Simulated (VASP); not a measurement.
# InAs in VASP: single point with PBE+D3(BJ)

Aim: the single point of InAs with PBE+D3(BJ).

Program: VASP 6.6.1. These are calculated values, not measurements. Logs are shortened: lines on timing, memory, paths and dates and some standing lists are left out, and cuts for length are marked.

## Step 1: The cell of the first run

The cell holds a slab with vacuum, 4 atoms: a = 4.335 Å, b = 4.335 Å, c = 18.839 Å, α = 90.00°, β = 90.00°, γ = 120.00°.

## Step 2: Single point, PBE+D3(BJ)

File INCAR:

```
ALGO = Normal ; DIPOL = 0.5 0.5 0.384
EDIFF = 1E-6 ; ENCUT = 400
GGA = PE ; GGA_COMPAT = False
IDIPOL = 3 ; ISIF = 2
ISMEAR = 0 ; IVDW = 12
LASPH = True ; LCHARG = False
LDIPOL = True ; LREAL = False
LWAVE = False ; NBANDS = 26
NELM = 120 ; NELMDL = -8
PREC = Accurate ; SIGMA = 0.05
```

File KPOINTS:

```
k-points
0
Gamma
  6 6 1
```

File POSCAR:

```
InAs
1.0
    4.3353545871      0.0000000000      0.0000000000
   -2.1676772936      3.7545272069      0.0000000000
    0.0000000000      0.0000000000     18.8390631830
In As
2 2
Direct
    0.3333333333      0.6666666667      0.2744049182
    0.0000000000      1.0000000000      0.5297006059
    0.6666666667      0.3333333333      0.2388653807
    0.3333333333      0.6666666667      0.4941610685
```

Potentials or basis: VASP PAW PBE potentials, release 64 (In_d, As).

Launch:

```console
> cat potpaw_PBE.64/In_d/POTCAR potpaw_PBE.64/As/POTCAR > POTCAR
> mpirun -np 1 vasp_std > vasp.out
```

OUTCAR:

```text
EDIFF = 1E-6
   ENCUT = 400
   GGA = PE
   ISIF = 2
   ISMEAR = 0
   IVDW = 12
   LASPH = True
   LREAL = False
   NELM = 120
   NELMDL = -8
   PREC = Accurate
 IVDW          = 12

 ion  position               nearest neighbor table
   1  0.333  0.667  0.274-   3 2.59   3 2.59   3 2.59
   2  0.000  0.000  0.530-   4 2.59   4 2.59   4 2.59
   3  0.667  0.333  0.239-   1 2.59   1 2.59   1 2.59
   4  0.333  0.667  0.494-   2 2.59   2 2.59   2 2.59

  LATTYP: Found a hexagonal cell.
 ALAT       =     4.3353545871
 C/A-ratio  =     4.3454492140

  Lattice vectors:

 A1 = (   4.3353545871,   0.0000000000,   0.0000000000)
 A2 = (  -2.1676772936,   3.7545272069,   0.0000000000)
 A3 = (   0.0000000000,   0.0000000000,  18.8390631830)

Analysis of symmetry for initial positions (statically):
=====================================================================
 Subroutine PRICEL returns:
 Original cell was already a primitive cell.

 Routine SETGRP: Setting up the symmetry group for a
 hexagonal supercell.

 Subroutine GETGRP returns: Found  6 space group operations
 (whereof  6 operations were pure point group operations)
 out of a pool of 24 trial point group operations.

The static configuration has the point symmetry C_3v.

Analysis of symmetry for dynamics (positions and initial velocities):
=====================================================================
 Subroutine PRICEL returns:
 Original cell was already a primitive cell.

 Routine SETGRP: Setting up the symmetry group for a
 hexagonal supercell.

 Subroutine GETGRP returns: Found  6 space group operations
 (whereof  6 operations were pure point group operations)
 out of a pool of 24 trial point group operations.

The dynamic configuration has the point symmetry C_3v.

 Subroutine INISYM returns: Found  6 space group operations
 (whereof  6 operations are pure point group operations),
 and found     1 'primitive' translations

----------------------------------------------------------------------------------------

                                     Primitive cell

  volume of cell :     306.6473

  direct lattice vectors                    reciprocal lattice vectors
     4.335354587  0.000000000  0.000000000     0.230661640  0.133172560  0.000000000
    -2.167677294  3.754527207  0.000000000     0.000000000  0.266345120  0.000000000
     0.000000000  0.000000000 18.839063183     0.000000000  0.000000000  0.053081196

  length of vectors
     4.335354587  4.335354587 18.839063183     0.266345120  0.266345120  0.053081196

  position of ions in fractional coordinates (direct lattice)
     0.333333333  0.666666667  0.274404918
     0.000000000  0.000000000  0.529700606
     0.666666667  0.333333333  0.238865381
     0.333333333  0.666666667  0.494161068

  ion indices of the primitive-cell ions
   primitive index   ion index
                 1           1
                 2           2
                 3           3
                 4           4

----------------------------------------------------------------------------------------

 KPOINTS: k-points

Automatic generation of k-mesh.
 Grid dimensions read from file:
 generate k-points for:    6    6    1

 Generating k-lattice:

  Cartesian coordinates                     Fractional coordinates (reciprocal lattice)
     0.038443607  0.022195427  0.000000000     0.166666667  0.000000000  0.000000000
     0.000000000  0.044390853  0.000000000     0.000000000  0.166666667  0.000000000
     0.000000000  0.000000000  0.053081196     0.000000000  0.000000000  1.000000000

  Length of vectors
     0.044390853  0.044390853  0.053081196

  Shift w.r.t. Gamma in fractional coordinates (k-lattice)
     0.000000000  0.000000000  0.000000000

 Subroutine IBZKPT returns following result:
 ===========================================

 Found      7 irreducible k-points:

 Following reciprocal coordinates:
            Coordinates               Weight
  0.000000  0.000000  0.000000      1.000000
  0.166667  0.000000  0.000000      6.000000
  0.333333  0.000000  0.000000      6.000000
  0.500000  0.000000  0.000000      3.000000
  0.166667  0.166667  0.000000      6.000000
  0.333333  0.166667  0.000000     12.000000
  0.333333  0.333333  0.000000      2.000000
   k-points           NKPTS =      7   k-points in BZ     NKDIM =      7   number of bands    NBANDS=     26
   number of dos      NEDOS =    301   number of ions     NIONS =      4
   total plane-waves  NPLWV =  98784
   dimension x,y,z NGX =    28 NGY =   28 NGZ =  126
   dimension x,y,z NGXF=    56 NGYF=   56 NGZF=  252
   ions per type =               2   2
   NGX,Y,Z   is equivalent  to a cutoff of  10.74, 10.74, 11.12 a.u.
   NGXF,Y,Z  is equivalent  to a cutoff of  21.47, 21.47, 22.24 a.u.
 SYSTEM =  unknown system
   PREC   = accura    normal or accurate (medium, high low for compatibility)
   ISTART =      0    job   : 0-new  1-cont  2-samecut
   ICHARG =      2    charge: 1-file 2-atom 10-const
   ISPIN  =      1    spin polarized calculation?
   LNONCOLLINEAR =      F non collinear calculations
   LSORBIT =      F    spin-orbit coupling
   LASPH  =      T    aspherical Exc in radial PAW
   ENCUT  =  400.0 eV  29.40 Ry    5.42 a.u.   7.07  7.07 30.72*2*pi/ulx,y,z
   NELM   =    120;   NELMIN=  2; NELMDL= -8     # of ELM steps
   EDIFF  = 0.1E-05   stopping-criterion for ELM
   LREAL  =      F    real-space projection
   EDIFFG = 0.1E-04   stopping-criterion for IOM
   NSW    =      0    number of steps for IOM
   IBRION =     -1    ionic relax: 0-MD 1-quasi-New 2-CG
   NFREE  =      0    steps in history (QN), initial steepest desc. (CG)
   ISIF   =      2    stress and relaxation
   ISYM   =      2    0-nonsym 1-usesym 2-fastsym
   POTIM  = 0.5000    time-step for ionic-motion
   TEBEG  =    0.0;   TEEND  =   0.0 temperature during run
   PSTRESS=    0.0 pullay stress
   NELECT =      36.0000    total number of electrons
   NUPDOWN=      -1.0000    fix difference up-down
   EMIN   =  10.00;   EMAX   =-10.00  energy-range for DOS
   EFERMI =   0.00;   METHOD = LEGACY
   ISMEAR =     0;   SIGMA  =   0.05  broadening in eV -4-tet -1-fermi 0-gaus
   EFERMI_NEDOS =   21; number of points for ismear=-14 and -15
   IALGO  =     38    algorithm
   IMIX   =      4    mixing-type and parameters
     AMIX     =   0.40;   BMIX     =  1.00
     AMIX_MAG =   1.60;   BMIX_MAG =  1.00
  volume/ion in A,a.u.               =      76.66       517.34
  Fermi-wavevector in a.u.,A,eV,Ry     =   0.801609  1.514821  8.742791  0.642577
  Thomas-Fermi vector in A             =   1.909129
   LORBIT       =      0    0 simple, 1 ext, 2 COOP (PROOUT), +10 PAW based schemes
   GGA     = PE    functional components
   LHFCALC =     F    Hartree Fock is set to
   AEXX    =    0.0000 exact exchange contribution
   IVDW    =    12    specifies the selected vdW correction
   LEPSILON=     F    determine dielectric tensor
   LRPA    =     F    only Hartree local field effects (RPA)
 non-spin polarized calculation
 Gauss-broadening in eV      SIGMA  =   0.05
  energy-cutoff  :      400.00
  volume of cell :      306.65
 maximum number of plane-waves:      5613
   NGX = 15   NGY = 15   NGZ = 61

 number of electron      36.0000003 magnetization

 dipolmoment           0.000000      0.000000     -0.164868 electrons x Angstroem

 Free energy of the ion-electron system (eV)
  ---------------------------------------------------
  ext. energy  EPLUGINS =         0.00000000
  ---------------------------------------------------
  free energy    TOTEN  =       -13.87557478 eV

  energy without entropy =      -13.87387703  energy(sigma->0) =      -13.87472590

 E-fermi :  -1.2944     XC(G=0):  -4.2148

 val. band max:       -1.3327741092   @ k =   0.0000   0.0000   0.0000
 cond. band min:      -1.2763987981   @ k =   0.0000   0.0000   0.0000
 fundamental gap:      0.0563753111
 Fermi energy:        -1.2943814662

 k-point     1 :       0.0000    0.0000    0.0000
  band No.  band energies     occupation
      1     -16.2530      2.00000
      2     -16.1392      2.00000
      3     -16.1392      2.00000
      4     -16.0534      2.00000
      5     -16.0534      2.00000
      6     -15.4104      2.00000
[... 18 lines left out ...]
     25       2.9719      0.00000
     26       3.6556      0.00000

 k-point     2 :       0.1667    0.0000    0.0000
  band No.  band energies     occupation
      1     -16.2489      2.00000
      2     -16.1484      2.00000
      3     -16.1345      2.00000
      4     -16.0576      2.00000
      5     -16.0448      2.00000
      6     -15.4076      2.00000
[... 18 lines left out ...]
     25       3.5202      0.00000
     26       3.5998      0.00000

 k-point     3 :       0.3333    0.0000    0.0000
  band No.  band energies     occupation
      1     -16.2529      2.00000
      2     -16.1551      2.00000
      3     -16.1287      2.00000
      4     -16.0653      2.00000
      5     -16.0236      2.00000
      6     -15.4147      2.00000
[... 18 lines left out ...]
     25       4.3996      0.00000
     26       4.9105      0.00000

 k-point     4 :       0.5000    0.0000    0.0000
  band No.  band energies     occupation
      1     -16.2607      2.00000
      2     -16.1532      2.00000
      3     -16.1271      2.00000
      4     -16.0686      2.00000
      5     -16.0115      2.00000
      6     -15.4236      2.00000
[... 18 lines left out ...]
     25       4.9711      0.00000
     26       5.1927      0.00000

 k-point     5 :       0.1667    0.1667    0.0000
  band No.  band energies     occupation
      1     -16.2477      2.00000
      2     -16.1562      2.00000
      3     -16.1305      2.00000
      4     -16.0623      2.00000
      5     -16.0313      2.00000
      6     -15.4086      2.00000
[... 18 lines left out ...]
     25       3.4554      0.00000
     26       4.3492      0.00000

 k-point     6 :       0.3333    0.1667    0.0000
  band No.  band energies     occupation
      1     -16.2525      2.00000
      2     -16.1556      2.00000
      3     -16.1299      2.00000
      4     -16.0659      2.00000
      5     -16.0181      2.00000
      6     -15.4154      2.00000
[... 18 lines left out ...]
     25       4.4203      0.00000
     26       4.7900      0.00000

 k-point     7 :       0.3333    0.3333    0.0000
  band No.  band energies     occupation
      1     -16.2480      2.00000
      2     -16.1558      2.00000
      3     -16.1324      2.00000
      4     -16.0640      2.00000
      5     -16.0203      2.00000
      6     -15.4116      2.00000
[... 18 lines left out ...]
     25       4.4289      0.00000
     26       4.6858      0.00000

------------------------ aborting loop because EDIFF is reached ----------------------------------------

 vacuum level on the upper side and lower side of the slab       (xc-potential included)        -0.895         0.791

 Edisp (eV)   -0.68753

 E8    (eV) :    -0.3256

  FORCE on cell =-STRESS in cart. coord.  units (eV):
  Direction    XX          YY          ZZ          XY          YZ          ZX
  --------------------------------------------------------------------------------------
  -------------------------------------------------------------------------------------
  Total       0.09047     0.09047    -0.93606    -0.00000     0.00000    -0.00000
  in kB       0.47267     0.47267    -4.89073    -0.00000     0.00000    -0.00000
  external pressure =       -1.32 kB  Pullay stress =        0.00 kB

 VOLUME and BASIS-vectors are now :
 -----------------------------------------------------------------------------
  energy-cutoff  :      400.00
  volume of cell :      306.65
      direct lattice vectors                 reciprocal lattice vectors
     4.335354587  0.000000000  0.000000000     0.230661640  0.133172560  0.000000000
    -2.167677294  3.754527207  0.000000000     0.000000000  0.266345120  0.000000000
     0.000000000  0.000000000 18.839063183     0.000000000  0.000000000  0.053081196

 POSITION                                       TOTAL-FORCE (eV/Angst)
 -----------------------------------------------------------------------------------
     -0.00000      2.50302      5.16953         0.000000     -0.000000      0.230869
      0.00000      0.00000      9.97906        -0.000000      0.000000     -0.080303
      2.16768      1.25151      4.50000        -0.000000      0.000000     -0.025712
     -0.00000      2.50302      9.30953        -0.000000      0.000000     -0.124854
 -----------------------------------------------------------------------------------
    total drift:                                0.000000     -0.000000     -0.000795

  FREE ENERGIE OF THE ION-ELECTRON SYSTEM (eV)
  ---------------------------------------------------
  free  energy   TOTEN  =       -14.5631095231 eV

  energy  without entropy=      -14.5614117749  energy(sigma->0) =      -14.56226065

 vacuum level on the upper side and lower side of the slab         2.300         4.140
```

Wall time 99 s (1 thread of Intel Xeon 8481C, shared host); peak memory 0.31 GiB.

Results:

```
Free energy                : -14.5631 eV
Largest force              : 0.231 eV/Å
Band gap on the k mesh     : 0.06 eV
Dispersion energy per atom : -0.172 eV
```

Forces on the atoms (eV/Å):
```
In   0.000  0.000  0.231
In   0.000  0.000 -0.080
As   0.000  0.000 -0.026
As   0.000  0.000 -0.125
```

Caveat: semilocal functionals underestimate gaps, and a narrow one can read as zero; spin-orbit coupling is left out, which moves the levels of the heavy elements.
